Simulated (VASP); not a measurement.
Write the native input for VASP 6.6.1 that does the following.

```yaml
Task: single point
Functional: r2SCAN
Potentials_or_basis: VASP PAW PBE potentials, release 64 (In_d, P)
Cutoff: 520 eV
k_mesh: 8 × 8 × 8
Occupations: fermi-dirac, width 0.02 eV
Spin: non-collinear spin, zero start, spin-orbit coupling
Starting_moments: "[[0.0, 0.0, 0.0], [0.0, 0.0, 0.0]] μB"
Dipole_correction: no
Further_INCAR_settings: ALGO = Normal; EDIFF = 1e-06; NBANDS = 30
```

InP:

```xyz
2
Lattice="-0.0620 2.9508 2.9508 2.9508 -0.0620 2.9508 2.9508 2.9508 -0.0620" Properties=species:S:1:pos:R:3 pbc="T T T"
In   -0.0097   -0.0097   -0.0097
P     1.4696    1.4696    1.4696
```

This cell differs from its parent crystal: epitaxial 111 strain +2.0%.

One way to write it, as run:

POSCAR

```
InP
1.0
   -0.0620145514      2.9508488361      2.9508488361
    2.9508488361     -0.0620145514      2.9508488361
    2.9508488361      2.9508488361     -0.0620145514
In P
1 1
Direct
   -0.0016536349     -0.0016536349     -0.0016536349
    0.2516536349      0.2516536349      0.2516536349
```

INCAR.step1

```
  ALGO = Normal
  EDIFF = 1E-4
  ENCUT = 520
  GGA = PE
  GGA_COMPAT = False
  ISMEAR = -1
  LASPH = True
  LCHARG = False
  LREAL = False
  LSORBIT = True
  LWAVE = True
  MAGMOM = 0 0 0 0 0 0
  NBANDS = 30
  NELM = 150
  PREC = Accurate
  SIGMA = 0.02
```

INCAR.step2

```
  ALGO = Normal
  EDIFF = 1E-6
  ENCUT = 520
  GGA_COMPAT = False
  ISIF = 2
  ISMEAR = -1
  ISTART = 1
  LASPH = True
  LCHARG = True
  LMIXTAU = True
  LORBIT = 11
  LORBMOM = True
  LREAL = False
  LSORBIT = True
  LVHAR = True
  LWAVE = False
  MAGMOM = 0 0 0 0 0 0
  METAGGA = R2SCAN
  NBANDS = 30
  NELM = 150
  PREC = Accurate
  SIGMA = 0.02
```

KPOINTS

```
k-points
0
Gamma
  8 8 8
```

Potentials or basis: VASP PAW PBE potentials, release 64 (In_d, P).

Command:

```bash
$ cat potpaw_PBE.64/In_d/POTCAR potpaw_PBE.64/P/POTCAR > POTCAR
$ cp INCAR.step1 INCAR
$ mpirun -np 1 vasp_ncl > vasp.out
$ cp INCAR.step2 INCAR
$ mpirun -np 1 vasp_ncl > vasp.out
```

It gave:

```
Pressure                                              : -2.0 GPa
Net moment                                            : 0.00 μB per cell
Valence electrons inside the program's atomic spheres : In 11.46; P 2.51
```

Caveat: the cell differs from its parent crystal (epitaxial 111 strain +2.0%); the PAW data sets were made with another functional, which shifts forces and pressure a little.

Run time: 20 min on 1 thread of Intel Xeon 8259CL, on a shared host, peak memory 0.54 GiB.
